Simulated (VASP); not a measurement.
# CdGa15N15 (a cell with a defect) in VASP: further runs

The runs below take CdGa15N15 (a cell with a defect) through single point, with PBE.

Program: VASP 6.6.1. These are calculated values, not measurements. Logs are shortened: lines on timing, memory, paths and dates and some standing lists are left out, and cuts for length are marked.

## Step 1: The cell of the first run

The cell holds a defect, 31 atoms: a = 6.437 Å, b = 6.437 Å, c = 10.487 Å, α = 90.00°, β = 90.00°, γ = 120.00°.

## Step 2: Single point, PBE

Input file INCAR:

```
SYSTEM = CdGa15N15
PREC     = Accurate       ! precision mode
ENCUT    = 520            ! plane-wave cutoff, eV
EDIFF    = 1E-6           ! SCF threshold, eV
ISMEAR   = 0              ! smearing method
SIGMA    = 0.01           ! smearing width, eV
LREAL    = Auto         
LASPH    = .True.         ! aspherical terms in the spheres
NELM     = 120            ! most SCF steps
ALGO     = Normal         ! electronic algorithm
ISIF     = 2              ! what is computed and relaxed
LWAVE    = .False.        ! write WAVECAR
LCHARG   = .True.         ! write CHGCAR
GGA      = PE             ! functional
LELF     = .True.         ! ELF
LVHAR    = .True.       
NBANDS   = 162            ! bands
NELECT   = 280.0        
GGA_COMPAT= .False.      
ISYM     = -1
```

Input file KPOINTS:

```
explicit points
1
Reciprocal
  0.25000000   0.25000000   0.25000000 1
```

Input file POSCAR:

```
CdGa15N15
1.0
    6.4372426888      0.0000000007      0.0000000000
   -3.2186213488      5.5748157007      0.0000000000
    0.0000000000      0.0000000000     10.4870679900
Ga N Cd
15 15 1
Direct
    0.3398794643      0.1684740211      0.2046532336
    0.1388745045      0.3519118927      0.5116091744
    0.3292647299      0.1626286308      0.7561812995
    0.1638599477      0.3385775694      0.9959530772
    0.3407698428      0.6689948910      0.2471440841
    0.1377768504      0.7838582911      0.5118501310
    0.3398372993      0.6675272022      0.7522803432
    0.1633333115      0.8282727383      0.9954823211
    0.8398238132      0.1640098543      0.2451809503
    0.8266374666      0.1604779799      0.7534751512
    0.6721070026      0.3385412715      0.9945572343
    0.8399592676      0.6762346541      0.2442606268
    0.6734691802      0.8409415782      0.5029859650
    0.8271225246      0.6638019131      0.7539073356
    0.6653319452      0.8351450789      0.9997165525
    0.1722198830      0.3385619388      0.1875358958
    0.3307560028      0.1668071932      0.9446279755
    0.1638567385      0.3301176607      0.6906992586
    0.3402589491      0.6687295082      0.4383961861
    0.1711604350      0.8307307960      0.1873680957
    0.3343946706      0.6686333541      0.9373797347
    0.1647919720      0.8305208831      0.6912653516
    0.8463368612      0.1580079085      0.4306758965
    0.6785444586      0.3398041295      0.1898723903
    0.8330475955      0.1668984982      0.9397855543
    0.6581777050      0.3278137731      0.7023508516
    0.8518080747      0.7043017554      0.4283301940
    0.6682399917      0.8345411908      0.1863286587
    0.8325438535      0.6703087777      0.9399834477
    0.6675464671      0.8327680718      0.6884303177
    0.6512400170      0.3327587826      0.4980793137
```

Potentials or basis: VASP PAW PBE potentials, release 64 (Ga_d, N, Cd).

Started as:

```
> cat potpaw_PBE.64/Ga_d/POTCAR potpaw_PBE.64/N/POTCAR potpaw_PBE.64/Cd/POTCAR > POTCAR
> mpirun -np 1 vasp_std > vasp.out
```

OUTCAR:

```text
SYSTEM = CdGa15N15
   PREC = Accurate
   ENCUT = 520
   EDIFF = 1E-6
   ISMEAR = 0
   LREAL = Auto
   LASPH = .True.
   NELM = 120
   ISIF = 2
   GGA = PE
   NELECT = 280.0
   ISYM = -1

 ion  position               nearest neighbor table
   1  0.340  0.168  0.205-  16 1.89  20 1.89  24 1.89  11 2.88   8 2.90   4 2.92
   2  0.139  0.352  0.512-  23 1.86  18 1.90  19 1.95   6 2.78  31 3.08
   3  0.329  0.163  0.756-  26 1.92  22 1.97  17 1.98  18 1.98  31 3.25
   4  0.164  0.339  0.996-  25 1.94  21 1.94  17 1.96  16 2.01   1 2.92
   5  0.341  0.669  0.247-  28 1.93  16 1.95  20 1.95  19 2.01
   6  0.138  0.784  0.512-  27 1.86  22 1.90  19 1.95   2 2.78  31 3.03
   7  0.340  0.668  0.752-  21 1.94  30 1.95  18 1.99  22 1.99
   8  0.163  0.828  0.995-  29 1.93  21 1.94  17 1.96  20 2.01   1 2.90
   9  0.840  0.164  0.245-  28 1.94  23 1.95  16 1.95  24 1.97  31 3.32
  10  0.827  0.160  0.753-  26 1.95  30 1.95  25 1.95  18 1.99  31 3.31
  11  0.672  0.339  0.995-  29 1.94  25 1.94  17 1.97  24 2.05   1 2.88
  12  0.840  0.676  0.244-  27 1.94  28 1.94  20 1.94  24 1.96  31 3.28
  13  0.673  0.841  0.503-  23 1.93  27 1.93  30 1.95  19 1.98  31 3.20  31 3.24
  14  0.827  0.664  0.754-  26 1.95  29 1.95  30 1.96  22 1.99  31 3.26
  15  0.665  0.835  1.000-  25 1.95  29 1.95  28 1.96  21 1.96
  16  0.172  0.339  0.188-   1 1.89   5 1.95   9 1.95   4 2.01
  17  0.331  0.167  0.945-   8 1.96   4 1.96  11 1.97   3 1.98
  18  0.164  0.330  0.691-   2 1.90   3 1.98   7 1.99  10 1.99
  19  0.340  0.669  0.438-   2 1.95   6 1.95  13 1.98   5 2.01
  20  0.171  0.831  0.187-   1 1.89  12 1.94   5 1.95   8 2.01
[... 8 lines left out ...]
  29  0.833  0.670  0.940-   8 1.93  11 1.94  14 1.95  15 1.95
  30  0.668  0.833  0.688-  13 1.95   7 1.95  10 1.95  14 1.96
  31  0.651  0.333  0.498-  26 2.14  23 2.18  27 2.20   6 3.03   2 3.08  13 3.20  13 3.24   3 3.25
                            14 3.26  12 3.28  10 3.31   9 3.32

IMPORTANT INFORMATION: All symmetrisations will be switched off!
NOSYMM: (Re-)initialisation of all symmetry stuff for point group C_1.

----------------------------------------------------------------------------------------

                                     Primitive cell

  volume of cell :     376.3436

  direct lattice vectors                    reciprocal lattice vectors
     6.437242689  0.000000001  0.000000000     0.155346015  0.089689064  0.000000000
    -3.218621349  5.574815701  0.000000000    -0.000000000  0.179378127  0.000000000
     0.000000000  0.000000000 10.487067990     0.000000000  0.000000000  0.095355537

  length of vectors
     6.437242689  6.437242693 10.487067990     0.179378127  0.179378127  0.095355537

  position of ions in fractional coordinates (direct lattice)
     0.339879464  0.168474021  0.204653234
     0.138874505  0.351911893  0.511609174
     0.329264730  0.162628631  0.756181299
     0.163859948  0.338577569  0.995953077
     0.340769843  0.668994891  0.247144084
     0.137776850  0.783858291  0.511850131
[... 23 lines left out ...]
     0.667546467  0.832768072  0.688430318
     0.651240017  0.332758783  0.498079314

  ion indices of the primitive-cell ions
   primitive index   ion index
                 1           1
                 2           2
                 3           3
                 4           4
                 5           5
                 6           6
[... 23 lines left out ...]
                30          30
                31          31

----------------------------------------------------------------------------------------

 KPOINTS: explicit points

Read explicit list of k-points.

 Found      1 k-points:

 Following reciprocal coordinates:
            Coordinates               Weight
  0.250000  0.250000  0.250000      1.000000
   k-points           NKPTS =      1   k-points in BZ     NKDIM =      1   number of bands    NBANDS=    162
   number of dos      NEDOS =    301   number of ions     NIONS =     31
   total plane-waves  NPLWV = 184320
   dimension x,y,z NGX =    48 NGY =   48 NGZ =   80
   dimension x,y,z NGXF=    96 NGYF=   96 NGZF=  160
   ions per type =              15  15   1
   NGX,Y,Z   is equivalent  to a cutoff of  12.40, 12.40, 12.68 a.u.
   NGXF,Y,Z  is equivalent  to a cutoff of  24.79, 24.79, 25.36 a.u.
 SYSTEM =  CdGa15N15
   PREC   = accura    normal or accurate (medium, high low for compatibility)
   ISTART =      0    job   : 0-new  1-cont  2-samecut
   ICHARG =      2    charge: 1-file 2-atom 10-const
   ISPIN  =      1    spin polarized calculation?
   LNONCOLLINEAR =      F non collinear calculations
   LSORBIT =      F    spin-orbit coupling
   LASPH  =      T    aspherical Exc in radial PAW
   ENCUT  =  520.0 eV  38.22 Ry    6.18 a.u.  11.97 11.97 19.50*2*pi/ulx,y,z
   NELM   =    120;   NELMIN=  2; NELMDL= -5     # of ELM steps
   EDIFF  = 0.1E-05   stopping-criterion for ELM
   LREAL  =      T    real-space projection
   EDIFFG = 0.1E-04   stopping-criterion for IOM
   NSW    =      0    number of steps for IOM
   IBRION =     -1    ionic relax: 0-MD 1-quasi-New 2-CG
   NFREE  =      0    steps in history (QN), initial steepest desc. (CG)
   ISIF   =      2    stress and relaxation
   ISYM   =     -1    0-nonsym 1-usesym 2-fastsym
   POTIM  = 0.5000    time-step for ionic-motion
   TEBEG  =    0.0;   TEEND  =   0.0 temperature during run
   PSTRESS=    0.0 pullay stress
   NELECT =     280.0000    total number of electrons
   NUPDOWN=      -1.0000    fix difference up-down
   EMIN   =  10.00;   EMAX   =-10.00  energy-range for DOS
   EFERMI =   0.00;   METHOD = LEGACY
   ISMEAR =     0;   SIGMA  =   0.01  broadening in eV -4-tet -1-fermi 0-gaus
   EFERMI_NEDOS =   21; number of points for ismear=-14 and -15
   IALGO  =     38    algorithm
   IMIX   =      4    mixing-type and parameters
     AMIX     =   0.40;   BMIX     =  1.00
     AMIX_MAG =   1.60;   BMIX_MAG =  1.00
  volume/ion in A,a.u.               =      12.14        81.93
  Fermi-wavevector in a.u.,A,eV,Ry     =   1.483426  2.803269 29.940355  2.200554
  Thomas-Fermi vector in A             =   2.597089
   LORBIT       =      0    0 simple, 1 ext, 2 COOP (PROOUT), +10 PAW based schemes
   GGA     = PE    functional components
   LHFCALC =     F    Hartree Fock is set to
   AEXX    =    0.0000 exact exchange contribution
   IVDW    =     0    specifies the selected vdW correction
   LEPSILON=     F    determine dielectric tensor
   LRPA    =     F    only Hartree local field effects (RPA)
 non-spin polarized calculation
 Gauss-broadening in eV      SIGMA  =   0.01
  energy-cutoff  :      520.00
  volume of cell :      376.34
 maximum number of plane-waves:     10144
 NGX is ok and might be reduce to    48
   NGX = 23   NGY = 23   NGZ = 39

 number of electron     280.0000033 magnetization

 Free energy of the ion-electron system (eV)
  ---------------------------------------------------
  ext. energy  EPLUGINS =         0.00000000
  ---------------------------------------------------
  free energy    TOTEN  =      -193.87603026 eV

  energy without entropy =     -193.87603026  energy(sigma->0) =     -193.87603026

 E-fermi :   4.4279     XC(G=0): -11.3441

 val. band max:        4.3734772172   @ k =   0.2500   0.2500   0.2500
 cond. band min:       5.8628384693   @ k =   0.2500   0.2500   0.2500
 fundamental gap:      1.4893612521
 Fermi energy:         4.4279156109

 k-point     1 :       0.2500    0.2500    0.2500
  band No.  band energies     occupation
      1     -10.8659      2.00000
      2     -10.6436      2.00000
      3     -10.5775      2.00000
      4     -10.4939      2.00000
      5     -10.4333      2.00000
      6     -10.3583      2.00000
[... 144 lines left out ...]
    151      10.6027      0.00000
    152      10.7136      0.00000
 [bands above 152 left out]

------------------------ aborting loop because EDIFF is reached ----------------------------------------

  FORCE on cell =-STRESS in cart. coord.  units (eV):
  Direction    XX          YY          ZZ          XY          YZ          ZX
  --------------------------------------------------------------------------------------
  -------------------------------------------------------------------------------------
  Total       -9.6928519    -13.2942312     -3.9757095     -7.7555596     -1.4084220     -1.8874682
  in kB      -41.2646035    -56.5964678    -16.9254703    -33.0171242     -5.9959624     -8.0353674
  external PRESSURE =     -38.2621805 kB  Pullay stress =       0.0000000 kB

 VOLUME and BASIS-vectors are now :
 -----------------------------------------------------------------------------
  energy-cutoff  :      520.00
  volume of cell :      376.34
      direct lattice vectors                 reciprocal lattice vectors
     6.437242689  0.000000001  0.000000000     0.155346015  0.089689064  0.000000000
    -3.218621349  5.574815701  0.000000000    -0.000000000  0.179378127  0.000000000
     0.000000000  0.000000000 10.487067990     0.000000000  0.000000000  0.095355537

 POSITION                                       TOTAL-FORCE (eV/Angst)
 -----------------------------------------------------------------------------------
      1.64563      0.93921      2.14621         0.011762      0.012367     -0.016736
     -0.23870      1.96184      5.36528        -0.016369     -0.021493     -0.015200
      1.59612      0.90662      7.93012        -0.006040     -0.001154      0.019801
     -0.03495      1.88751     10.44463         0.002535     -0.009640     -0.024577
      0.04038      3.72952      2.59182        -0.001994     -0.001280      0.000745
     -1.63604      4.36987      5.36781         0.006332     -0.019080      0.002654
[... 23 lines left out ...]
      1.61679      4.64253      7.21962        -0.003829      0.000467      0.007841
      3.12117      1.85507      5.22339        -0.044752     -0.022422     -0.046324
 -----------------------------------------------------------------------------------
    total drift:                               -0.009238     -0.005215     -0.000169

  FREE ENERGIE OF THE ION-ELECTRON SYSTEM (eV)
  ---------------------------------------------------
  free  energy   TOTEN  =      -193.8760302585 eV

  energy  without entropy=     -193.8760302585  energy(sigma->0) =     -193.87603026
```

It took 3.1 min on 1 thread of Intel Xeon Platinum 8488C (Sapphire Rapids), shared host; peak memory 0.44 GiB.

Results:

```
Free energy   : -193.8760 eV
Largest force : 0.096 eV/Å
```

Forces in eV/Å, atoms in the order of the input:
```
Ga   0.012  0.012 -0.017
Ga  -0.016 -0.021 -0.015
Ga  -0.006 -0.001  0.020
Ga   0.003 -0.010 -0.025
Ga  -0.002 -0.001  0.001
Ga   0.006 -0.019  0.003
Ga  -0.003 -0.001  0.013
Ga  -0.003 -0.001 -0.023
Ga  -0.005  0.011  0.009
Ga  -0.015  0.000  0.024
Ga  -0.005 -0.010 -0.018
Ga   0.008 -0.004  0.011
Ga   0.013  0.002 -0.017
Ga  -0.012 -0.006  0.006
Ga   0.005  0.008  0.003
N    0.001 -0.004  0.001
N    0.002  0.003 -0.012
N    0.017  0.007 -0.012
N    0.002  0.017 -0.004
N   -0.004 -0.009  0.007
N   -0.011  0.004  0.018
N    0.008  0.011 -0.008
N    0.068 -0.028 -0.018
N   -0.005  0.005  0.015
N   -0.002  0.002  0.011
N    0.011 -0.001  0.096
N   -0.017  0.061 -0.035
N   -0.006 -0.006 -0.017
N    0.007  0.004  0.023
N   -0.004  0.000  0.008
Cd  -0.045 -0.022 -0.046
```

Levels at points of the mesh, in eV from the Fermi level:
| k point | band 138 | band 139 | band 140 | band 141 | band 142 | band 143 |
| --- | --- | --- | --- | --- | --- | --- |
| (0.25, 0.25, 0.25) | -0.46 | -0.24 | -0.05 | 1.43 | 3.50 | 3.90 |

Caveat: the cell carries a net charge on a neutralising background, which shifts energy and pressure; the cell is charged against a uniform background, so pressure and absolute levels hang on convention.

## Step 3: Single point, PBE

Input file INCAR:

```
SYSTEM = CdGa15N15
  PREC = Accurate
  ENCUT = 520
  EDIFF = 1E-6
  ISMEAR = 0
  SIGMA = 0.01
  LREAL = Auto
  LASPH = .TRUE.
  NELM = 120
  ALGO = Normal
  ISIF = 2
  LWAVE = .FALSE.
  LCHARG = .TRUE.
  GGA = PE
  LELF = .TRUE.
  LVHAR = .TRUE.
  NBANDS = 162
  GGA_COMPAT = .FALSE.
  ISYM = -1
```

KPOINTS is that of step 2.

Input file POSCAR:

```
CdGa15N15
1.0
    6.4372426918      0.0000000000      0.0000000000
   -3.2186213459      5.5748157015      0.0000000000
    0.0000000000      0.0000000000     10.4870679887
Ga N Cd
15 15 1
Direct
    0.3427382522      0.1704378135      0.2462929482
    0.1585771187      0.3367616365      0.5010164433
    0.3333226515      0.1673158669      0.7530282969
    0.1673616601      0.3369525051      0.9992609375
    0.3417231184      0.6699291189      0.2487886445
    0.1572502219      0.8165385619      0.5023724012
    0.3369283251      0.6680053882      0.7492884525
    0.1674454419      0.8364857131      0.9997056439
    0.8412081983      0.1662334449      0.2490875410
    0.8297201128      0.1676483999      0.7488783394
    0.6685714596      0.3375190764      0.9981153581
    0.8410393668      0.6726198662      0.2509950263
    0.6785395388      0.8379560821      0.4989733904
    0.8304798942      0.6636577590      0.7492955024
    0.6682652757      0.8370269903      0.9989403484
    0.1753116265      0.3373818898      0.1885349714
    0.3327589794      0.1691062381      0.9412702824
    0.1650755052      0.3329266333      0.6887767180
    0.3418533509      0.6694660458      0.4378722733
    0.1741579810      0.8368097057      0.1892587125
    0.3344376563      0.6699399259      0.9380750370
    0.1667904743      0.8346029097      0.6893864470
    0.8428446590      0.1616586609      0.4336830066
    0.6762020866      0.3375717574      0.1884758118
    0.8352692301      0.1698183787      0.9389372056
    0.6618652936      0.3324199661      0.6967702890
    0.8443014745      0.6831433126      0.4336333907
    0.6714362787      0.8349831483      0.1861718612
    0.8355373503      0.6709683948      0.9392919109
    0.6682776827      0.8348728930      0.6882756339
    0.5859092371      0.2910712505      0.4861296062
```

Potentials or basis: VASP PAW PBE potentials, release 64 (Ga_d, N, Cd).

Started as:

```
> cat potpaw_PBE.64/Ga_d/POTCAR potpaw_PBE.64/N/POTCAR potpaw_PBE.64/Cd/POTCAR > POTCAR
> mpirun -np 1 vasp_std > vasp.out
```

OUTCAR:

```text
SYSTEM = CdGa15N15
   PREC = Accurate
   ENCUT = 520
   EDIFF = 1E-6
   ISMEAR = 0
   LREAL = Auto
   LASPH = .TRUE.
   NELM = 120
   ISIF = 2
   GGA = PE
   ISYM = -1

 ion  position               nearest neighbor table
   1  0.343  0.170  0.246-  20 1.95  24 1.96  16 1.96  31 2.86
   2  0.159  0.337  0.501-  23 1.90  18 1.97  19 1.97  31 2.91
   3  0.333  0.167  0.753-  26 1.92  22 1.97  17 1.97  18 1.98  31 3.13
   4  0.167  0.337  0.999-  17 1.95  25 1.96  21 1.96  16 1.99
   5  0.342  0.670  0.249-  28 1.95  16 1.96  20 1.97  19 1.98
[... 360 lines left out ...]
  Total        1.2824046     -1.1428196      6.0130562     -4.5335682     -0.5320716     -1.7435500
  in kB        5.4594787     -4.8652345     25.5989034    -19.3003977     -2.2651457     -7.4226760
  external PRESSURE =       8.7310492 kB  Pullay stress =       0.0000000 kB

 VOLUME and BASIS-vectors are now :
 -----------------------------------------------------------------------------
  energy-cutoff  :      520.00
  volume of cell :      376.34
      direct lattice vectors                 reciprocal lattice vectors
     6.437242692  0.000000000  0.000000000     0.155346015  0.089689064  0.000000000
    -3.218621346  5.574815702  0.000000000     0.000000000  0.179378127  0.000000000
     0.000000000  0.000000000 10.487067989     0.000000000  0.000000000  0.095355537

 POSITION                                       TOTAL-FORCE (eV/Angst)
 -----------------------------------------------------------------------------------
      1.65771      0.95016      2.58289        -0.007208      0.000750     -0.004029
     -0.06311      1.87738      5.25419        -0.000760     -0.018247     -0.007982
      1.60715      0.93276      7.89706         0.015022      0.011956      0.005481
     -0.00717      1.87845     10.47932         0.003185     -0.003972      0.000103
      0.04351      3.73473      2.60906        -0.001457     -0.001683     -0.004282
     -1.61587      4.55205      5.26841        -0.024399     -0.040282      0.001754
[... 23 lines left out ...]
      1.61473      4.65426      7.21799        -0.001130     -0.001097      0.001172
      2.83479      1.62267      5.09807        -0.064885     -0.028602     -0.030206
 -----------------------------------------------------------------------------------
    total drift:                               -0.014195     -0.002510      0.013427

  FREE ENERGIE OF THE ION-ELECTRON SYSTEM (eV)
  ---------------------------------------------------
  free  energy   TOTEN  =      -183.2583597529 eV

  energy  without entropy=     -183.2583597529  energy(sigma->0) =     -183.25835975
```

Wall time 2.8 min (1 thread of Intel Xeon Platinum 8488C (Sapphire Rapids), shared host); peak memory 0.44 GiB.

What came out:

- Free energy: -183.2584 eV
- Pressure: 0.9 GPa
- Largest force: 0.081 eV/Å
- Band gap on the k mesh: 2.47 eV

Forces in eV/Å, atoms in the order of the input:
```
Ga  -0.007  0.001 -0.004
Ga  -0.001 -0.018 -0.008
Ga   0.015  0.012  0.005
Ga   0.003 -0.004  0.000
Ga  -0.001 -0.002 -0.004
Ga  -0.024 -0.040  0.002
Ga   0.003  0.000  0.002
Ga  -0.001  0.004 -0.003
Ga   0.002 -0.003  0.011
Ga  -0.013  0.005 -0.008
Ga  -0.001 -0.007 -0.003
Ga   0.000  0.006  0.020
Ga   0.024  0.010 -0.012
Ga  -0.007 -0.015 -0.006
Ga  -0.001  0.000  0.001
N   -0.002  0.003  0.003
N   -0.007 -0.002 -0.001
N   -0.001 -0.001  0.006
N   -0.004  0.022 -0.003
N    0.006 -0.003  0.007
N   -0.004  0.001  0.003
N    0.003  0.009 -0.006
N    0.057 -0.029 -0.020
N    0.002 -0.001 -0.004
N    0.005 -0.001  0.003
N    0.005  0.003  0.075
N    0.013  0.077 -0.019
N   -0.002 -0.001 -0.005
N    0.004  0.004  0.000
N   -0.001 -0.001  0.001
Cd  -0.065 -0.029 -0.030
```

Stress tensor (GPa, compression positive):
```
 0.55 -1.93 -0.74
-1.93 -0.49 -0.23
-0.74 -0.23  2.56
```

(Part 1 of 2 ends here.)
